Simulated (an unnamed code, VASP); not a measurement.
Two plane-wave programs on Y4C3

```
CELL_PARAMETERS angstrom
5.06787 0.00000 0.00000
0.00000 5.06787 0.00000
0.00000 0.00000 5.06787
ATOMIC_POSITIONS crystal
Y 0.50000 0.00000 0.00000
Y 0.00000 0.50000 0.00000
Y 0.00000 0.00000 0.50000
Y 0.50000 0.50000 0.50000
C 0.00000 0.50000 0.50000
C 0.50000 0.00000 0.50000
C 0.50000 0.50000 0.00000
```

Alike in both runs: functional PBE; k mesh 4 × 4 × 4; occupations gaussian, width 0.1 eV; no spin polarisation.

The unnamed code relaxed the structure, and its values are those at the end. VASP's run is a single point on that final structure, the one shown.

|  | VASP | unnamed code |
| --- | --- | --- |
| version | VASP 6.6.1 | unnamed code |
| potentials or method | VASP PAW PBE potentials, release 64 (Y_sv, C) | scalar-relativistic, plane waves, PAW |
| plane-wave cutoff (eV) | 520 | 420 |
| valence electrons in the cell | 56 | 56 |

|  | VASP | unnamed code | unnamed code less VASP |
| --- | --- | --- | --- |
| gap on the k mesh at the Fermi level (eV) | none | none | - |
| pressure (GPa) | 0.0 | 0.1 | +0.11 |

A gap of «none» marks a metal or a gap that the smearing closes.

Run times:

|  | unnamed code | VASP |
| --- | --- | --- |
| wall time | 19 s | not given |
| run on | 1 thread | 1 core |
| processor | Arm Neoverse V1 | Intel Xeon Platinum 8375C (Ice Lake) |
| launch command | `dft run input.yaml --threads 1 --pin off --max-ram 2048MiB --backend cpu --events-out ev --progress --plain --runs-dir out` | `mpirun -np 1 vasp_std > vasp.out` |

Each time is that of a single run on a host shared with other jobs, which can slow it. The unnamed code's time covers its whole relaxation, of 8 steps. The unnamed code was a development build. These times show the scale of the cost.
